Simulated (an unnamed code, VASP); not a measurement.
## Two plane-wave programs on Ta

File INCAR:

```
ALGO     = Normal         # electronic algorithm
EDIFF    = 1E-6           # SCF threshold, eV
ENCUT    = 500            # plane-wave cutoff, eV
GGA      = CA             # functional
GGA_COMPAT= F            
ISIF     = 2              # what is computed and relaxed
ISMEAR   = 0              # smearing method
LASPH    = T              # aspherical terms in the spheres
LCHARG   = F              # write CHGCAR
LREAL    = F              # projectors in reciprocal space
LWAVE    = F              # write WAVECAR
NBANDS   = 12             # bands
NELM     = 120            # most SCF steps
PREC     = Accurate       # precision mode
SIGMA    = 0.1            # smearing width, eV
```

Contents of KPOINTS:

```
k-points
0
Gamma
  8 8 8
```

Contents of POSCAR:

```
Ta
1.0
   -1.6512800000      1.6512800000      1.6512800000
    1.6512800000     -1.6512800000      1.6512800000
    1.6512800000      1.6512800000     -1.6512800000
Ta
1
Direct
    0.0000000000      0.0000000000      0.0000000000
```

Input for the unnamed code:

```yaml
crystal:
  lattice:
    - [-1.65128, 1.65128, 1.65128]
    - [1.65128, -1.65128, 1.65128]
    - [1.65128, 1.65128, -1.65128]
  atoms:
    - { symbol: Ta, position: [0.0, 0.0, 0.0] }
basis:
  ecutwfc: 420
kpoints:
  mp_grid: { grid: [8, 8, 8] }
hamiltonian:
  xc: lda
  pseudopotentials: { kind: paw, paw: { folder: soft_1 } }
scf:
  occupations: { method: gaussian, width: 0.1 }
output:
  forces: true
  stress: true
  eigenvalues: true
```

Alike in both runs: task single point; functional LDA; k mesh 8 × 8 × 8; occupations gaussian, width 0.1 eV; no spin polarisation.

```csv
,VASP,unnamed code
version,VASP 6.6.1,unnamed code
potentials or method,"VASP PAW LDA potentials, release 64 (Ta_pv), cutoff 500 eV","scalar-relativistic, plane waves, PAW"
valence electrons in the cell,11,13
```

```csv
,VASP,unnamed code,unnamed code less VASP
gap on the k mesh at the Fermi level (eV),none,none,-
pressure (GPa),-9.9,-10.7,-0.81
```

LDA's correlation is that of Perdew and Zunger in VASP and of Perdew and Wang (1992) in the unnamed code. A gap of «none» marks a metal or a gap that the smearing closes. VASP's potentials hold 11 valence electrons a cell and the unnamed code's 13, so a difference there can come from the potentials and not from the codes.

Neither program's run includes spin-orbit coupling.

Time and hardware:

- unnamed code: 0.5 s of wall time on 1 thread of an Arm Neoverse V2, started by `dft run input.yaml --threads 1 --pin off --max-ram 3072MiB --backend cpu --events-out ev --progress --plain --runs-dir out`.

Each run was timed once on a host shared with other jobs, which can slow it. A time includes anything else that the run computed. The unnamed code was a development build. These times show the scale of the cost.
